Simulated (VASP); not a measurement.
# Cu3B (R-3m) in VASP: single point with PBE

Aim: the single point of Cu3B with PBE.

All numbers are computed with VASP 6.6.1; they aren't measurements. Logs are shortened: lines on timing, memory, paths and dates and some standing lists are left out, and cuts for length are marked.

### Step 1. The cell of the first run

It takes space group R-3m (No. 166, trigonal). The conventional cell has a = 5.440 Å, b = 5.440 Å, c = 7.097 Å, α = 90.00°, β = 90.00°, γ = 120.00°. Cu (site symmetry 2/m) has 2 B at 1.97 Å within 2.6 Å. Within 2.6 Å of B (site symmetry -3m) lie 6 Cu at 1.97 Å.

The cell was generated, and may not be a known phase.

### Step 2. Single point, PBE

Input file INCAR:

```
  PREC = Accurate
  ENCUT = 600
  EDIFF = 1E-6
  ISMEAR = 0
  SIGMA = 0.2
  LREAL = False
  LASPH = True
  NELM = 120
  ALGO = Normal
  ISIF = 2
  LWAVE = False
  LCHARG = False
  GGA = PE
  NBANDS = 26
  GGA_COMPAT = False
```

Input file KPOINTS:

```
Automatic mesh
0
Gamma
  6 6 6
```

Input file POSCAR:

```
Cu3B
1.0
    2.7200371219      1.5704141645      2.3655445408
   -2.7200371219      1.5704141645      2.3655445408
    0.0000000000     -3.1408283291      2.3655445408
Cu B
3 1
Direct
    0.0000000000      0.0000000000      0.5000000000
    0.5000000000      0.0000000000      0.0000000000
    0.0000000000      0.5000000000      0.0000000000
    0.0000000000      0.0000000000      0.0000000000
```

Potentials or basis: VASP PAW PBE potentials, release 64 (Cu, B).

Started as:

```bash
cat potpaw_PBE.64/Cu/POTCAR potpaw_PBE.64/B/POTCAR > POTCAR
mpirun -np 1 vasp_std > vasp.out
```

OUTCAR:

```text
PREC = Accurate
   ENCUT = 600
   EDIFF = 1E-6
   ISMEAR = 0
   LREAL = False
   LASPH = True
   NELM = 120
   ISIF = 2
   GGA = PE

 ion  position               nearest neighbor table
   1  0.000  0.000  0.500-   4 1.97   4 1.97   3 2.72   2 2.72   3 2.72   2 2.72
   2  0.500  0.000  0.000-   4 1.97   4 1.97   1 2.72   1 2.72   3 2.72   3 2.72
   3  0.000  0.500  0.000-   4 1.97   4 1.97   1 2.72   1 2.72   2 2.72   2 2.72
   4  0.000  0.000  0.000-   2 1.97   3 1.97   3 1.97   2 1.97   1 1.97   1 1.97

  LATTYP: Found a trigonal (rhomboedric) cell.
 ALAT       =     3.9319974017
 COS(alpha) =     0.0429090414

  Lattice vectors:

 A1 = (   2.7200371219,   1.5704141645,   2.3655445408)
 A2 = (  -2.7200371219,   1.5704141645,   2.3655445408)
 A3 = (   0.0000000000,  -3.1408283291,   2.3655445408)

Analysis of symmetry for initial positions (statically):
=====================================================================
 Subroutine PRICEL returns:
 Original cell was already a primitive cell.

 Routine SETGRP: Setting up the symmetry group for a
 trigonal (rhombohedral) supercell.

 Subroutine GETGRP returns: Found 12 space group operations
 (whereof 12 operations were pure point group operations)
 out of a pool of 12 trial point group operations.

The static configuration has the point symmetry D_3d.

Analysis of symmetry for dynamics (positions and initial velocities):
=====================================================================
 Subroutine PRICEL returns:
 Original cell was already a primitive cell.

 Routine SETGRP: Setting up the symmetry group for a
 trigonal (rhombohedral) supercell.

 Subroutine GETGRP returns: Found 12 space group operations
 (whereof 12 operations were pure point group operations)
 out of a pool of 12 trial point group operations.

The dynamic configuration has the point symmetry D_3d.

 Subroutine INISYM returns: Found 12 space group operations
 (whereof 12 operations are pure point group operations),
 and found     1 'primitive' translations

----------------------------------------------------------------------------------------

                                     Primitive cell

  volume of cell :      60.6277

  direct lattice vectors                    reciprocal lattice vectors
     2.720037122  1.570414165  2.365544541     0.183821021  0.106129116  0.140911882
    -2.720037122  1.570414165  2.365544541    -0.183821021  0.106129116  0.140911882
[... 88 lines left out ...]
   NELM   =    120;   NELMIN=  2; NELMDL= -5     # of ELM steps
   EDIFF  = 0.1E-05   stopping-criterion for ELM
   LREAL  =      F    real-space projection
   EDIFFG = 0.1E-04   stopping-criterion for IOM
   NSW    =      0    number of steps for IOM
   IBRION =     -1    ionic relax: 0-MD 1-quasi-New 2-CG
   NFREE  =      0    steps in history (QN), initial steepest desc. (CG)
   ISIF   =      2    stress and relaxation
   ISYM   =      2    0-nonsym 1-usesym 2-fastsym
   POTIM  = 0.5000    time-step for ionic-motion
   TEBEG  =    0.0;   TEEND  =   0.0 temperature during run
   PSTRESS=    0.0 pullay stress
   NELECT =      36.0000    total number of electrons
   NUPDOWN=      -1.0000    fix difference up-down
   EMIN   =  10.00;   EMAX   =-10.00  energy-range for DOS
   EFERMI =   0.00;   METHOD = LEGACY
   ISMEAR =     0;   SIGMA  =   0.20  broadening in eV -4-tet -1-fermi 0-gaus
   EFERMI_NEDOS =   21; number of points for ismear=-14 and -15
   IALGO  =     38    algorithm
   IMIX   =      4    mixing-type and parameters
     AMIX     =   0.40;   BMIX     =  1.00
     AMIX_MAG =   1.60;   BMIX_MAG =  1.00
  volume/ion in A,a.u.               =      15.16       102.28
  Fermi-wavevector in a.u.,A,eV,Ry     =   1.376000  2.600264 25.760955  1.893377
  Thomas-Fermi vector in A             =   2.501285
   LORBIT       =      0    0 simple, 1 ext, 2 COOP (PROOUT), +10 PAW based schemes
   GGA     = PE    functional components
   LHFCALC =     F    Hartree Fock is set to
   AEXX    =    0.0000 exact exchange contribution
   IVDW    =     0    specifies the selected vdW correction
   LEPSILON=     F    determine dielectric tensor
   LRPA    =     F    only Hartree local field effects (RPA)
 non-spin polarized calculation
 Gauss-broadening in eV      SIGMA  =   0.20
  energy-cutoff  :      600.00
  volume of cell :       60.63
 maximum number of plane-waves:      2040
   NGX = 15   NGY = 15   NGZ = 15

 number of electron      36.0000058 magnetization

 Free energy of the ion-electron system (eV)
  ---------------------------------------------------
  ext. energy  EPLUGINS =         0.00000000
  ---------------------------------------------------
  free energy    TOTEN  =       -15.79242942 eV

  energy without entropy =      -15.75873063  energy(sigma->0) =      -15.77558003

 E-fermi :   3.5579     XC(G=0): -10.3262

 val. band max:        3.5528944681   @ k =  -0.1667   0.5000   0.1667
 cond. band min:       3.6106798649   @ k =   0.5000   0.1667  -0.0000
 fundamental gap:      0.0577853968
 Fermi energy:         3.5578604126

 k-point     1 :       0.0000    0.0000    0.0000
  band No.  band energies     occupation
      1      -6.3709      2.00000
      2      -0.6490      2.00000
      3      -0.1457      2.00000
      4      -0.0486      2.00000
      5      -0.0486      2.00000
      6       0.4978      2.00000
[... 685 lines left out ...]
     25      13.6599      0.00000
     26      13.8519      0.00000

 [... further k-points ...]

------------------------ aborting loop because EDIFF is reached ----------------------------------------

  FORCE on cell =-STRESS in cart. coord.  units (eV):
  Direction    XX          YY          ZZ          XY          YZ          ZX
  --------------------------------------------------------------------------------------
  -------------------------------------------------------------------------------------
  Total        0.1045216      0.1045216     -0.0397879      0.0000000      0.0000000      0.0000000
  in kB        2.7621380      2.7621380     -1.0514538      0.0000000      0.0000000      0.0000000
  external PRESSURE =       1.4909407 kB  Pullay stress =       0.0000000 kB

 VOLUME and BASIS-vectors are now :
 -----------------------------------------------------------------------------
  energy-cutoff  :      600.00
  volume of cell :       60.63
      direct lattice vectors                 reciprocal lattice vectors
     2.720037122  1.570414165  2.365544541     0.183821021  0.106129116  0.140911882
    -2.720037122  1.570414165  2.365544541    -0.183821021  0.106129116  0.140911882
     0.000000000 -3.140828329  2.365544541     0.000000000 -0.212258232  0.140911882

 POSITION                                       TOTAL-FORCE (eV/Angst)
 -----------------------------------------------------------------------------------
      0.00000     -1.57041      1.18277        -0.000000      0.000000     -0.000000
      1.36002      0.78521      1.18277         0.000000     -0.000000     -0.000000
     -1.36002      0.78521      1.18277        -0.000000     -0.000000      0.000000
      0.00000      0.00000      0.00000         0.000000     -0.000000      0.000000
 -----------------------------------------------------------------------------------
    total drift:                               -0.000000      0.000000     -0.000000

  FREE ENERGIE OF THE ION-ELECTRON SYSTEM (eV)
  ---------------------------------------------------
  free  energy   TOTEN  =       -15.7924294160 eV

  energy  without entropy=      -15.7587306344  energy(sigma->0) =      -15.77558003
```

stdout:

```text
POSCAR found type information on POSCAR CuB
 POSCAR found :  2 types and       4 ions
 scaLAPACK will be used
 LDA part: xc-table for (Slater+PW92), standard interpolation
 POSCAR, INCAR and KPOINTS ok, starting setup
 FFT: planning ... GRIDC
 FFT: planning ... GRID_SOFT
 FFT: planning ... GRID
 WAVECAR not read
 entering main loop
```

Run time: 39 s. Hardware: 1 thread of Intel Xeon 8481C, shared host; peak memory 0.2 GiB.

What came out:

* Free energy: -15.7924 eV
* Pressure: 0.1 GPa
* Band gap on the k mesh: zero (bands 18 and 19 overlap by 2.07 eV)

Stress tensor (GPa, compression positive):
```
 0.28  0.00  0.00
 0.00  0.28  0.00
 0.00  0.00 -0.11
```

Levels at points of the mesh, in eV from the Fermi level:
```csv
k point,band 15,band 16,band 17,band 18,band 19,band 20,band 21,band 22
"(0.00, 0.00, 0.00)",-1.92,-1.68,-1.41,-1.25,-1.25,4.95,5.07,5.07
"(0.50, 0.00, 0.00)",-2.15,-2.03,-1.91,0.54,0.63,5.25,6.08,6.13
"(0.50, 0.50, 0.00)",-2.25,-1.99,-1.01,-0.64,0.78,1.84,6.04,7.62
"(0.50, 0.50, 0.50)",-1.90,-1.77,0.30,0.82,0.82,1.07,1.60,1.60
```

The gap in the log of VASP goes by the Fermi energy; the results here count the filled bands.